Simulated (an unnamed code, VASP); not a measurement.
**Two plane-wave programs on CoO**

File INCAR:

```
SYSTEM = CoO
ALGO     = Normal         ! electronic algorithm
EDIFF    = 1E-6           ! SCF threshold, eV
ENCUT    = 700            ! plane-wave cutoff, eV
GGA      = PS             ! functional
GGA_COMPAT= .FALSE.      
ISIF     = 2              ! what is computed and relaxed
ISMEAR   = -1             ! smearing method
ISPIN    = 2              ! spin polarisation
LASPH    = .TRUE.         ! aspherical terms in the spheres
LCHARG   = .FALSE.        ! write CHGCAR
LMAXMIX  = 4              ! l up to which the mixer works
LORBIT   = 11             ! projections on sites
LREAL    = .FALSE.        ! projectors in reciprocal space
LWAVE    = .FALSE.        ! write WAVECAR
MAGMOM   = 1.5 1.5 0 0    ! initial moments
NBANDS   = 35             ! bands
NELM     = 200            ! most SCF steps
NUPDOWN  = 3.0            ! fixed moment
PREC     = Accurate       ! precision mode
SIGMA    = 0.05           ! smearing width, eV
```

File KPOINTS:

```
k-points
0
G
  8 8 5
  0 0 0
```

Contents of POSCAR:

```
CoO
1.0
    3.1976457435      0.0000000000      0.0000000000
   -1.5988228718      2.7692424462      0.0000000000
    0.0000000000      0.0000000000      5.2287097100
Co O
2 2
Direct
    0.3333333333      0.6666666667      0.5033624100
    0.0000000000      0.0000000000      0.0034741400
    0.3333333333      0.6666666667      0.8715556000
    0.0000000000      0.0000000000      0.3716088500
```

input.yaml

```yaml
crystal:
  lattice:
    - [3.1976457435, 0.0, 0.0]
    - [-1.5988228718, 2.7692424462, 0.0]
    - [0.0, 0.0, 5.22870971]
  atoms:
    - { symbol: Co, position: [0.3333333333, 0.6666666667, 0.50336241], spin: 1.5 }
    - { symbol: Co, position: [0.0, 0.0, 0.00347414], spin: 1.5 }
    - { symbol: O, position: [0.3333333333, 0.6666666667, 0.8715556] }
    - { symbol: O, position: [0.0, 0.0, 0.37160885] }
hamiltonian:
  xc: pbesol
  pseudopotentials: { kind: paw }
magnetization:
  spin_polarized: true
  initial_magnetization: 3.0
  spin_locking: { lock_magnetization: hard }
kpoints:
  mp_grid: { grid: [8, 8, 5] }
scf:
  occupations: { method: fermi_dirac, width: 0.05 }
  lower_state_search: "off"
output:
  forces: true
  stress: true
  eigenvalues: true
```

Alike in both runs: task single point; functional PBEsol; k mesh 8 × 8 × 5; occupations fermi-dirac, width 0.05 eV; collinear spin; fixed moment 3 μB.

|  | VASP | unnamed code |
| --- | --- | --- |
| version | VASP 6.6.1 | unnamed code |
| potentials or method | VASP PAW PBE potentials, release 64 (Co_sv, O) | unnamed-code PAW |
| plane-wave cutoff (eV) | 700 | 420 |
| valence electrons in the cell | 46 | 46 |

|  | VASP | unnamed code | unnamed code less VASP |
| --- | --- | --- | --- |
| pressure (GPa) | -19.0 | -18.5 | +0.52 |
| traceless stress, the component that is largest in VASP (GPa) | 5.14 | 5.18 | +0.041 |
| rms of the force components (eV/Å) | 0.082 | 0.081 | -0.0007 |
| net moment per atom (μB) | 0.75 | 0.75 | 0.000 |
| size of the moment on the site where the two differ most (μB) | 1.34 | 1.27 | -0.067 |

VASP's potentials were made for PBE, not for PBEsol. Site moments also hang on the region over which each program counts them. Atom by atom the forces differ by 0.001 eV/Å (rms over components).

How long it took:

- unnamed code: 25 s of wall time on 2 threads of an Intel Xeon at 2.5 GHz (Skylake/Cascade Lake), started by `dft run input.yaml --threads 2 --pin off --max-ram 5632MiB --backend cpu --events-out ev --progress --plain --runs-dir out`.

Each run was timed once on a host shared with other jobs, which can slow it. A run may also have computed things that aren't shown. The unnamed code was a development build.
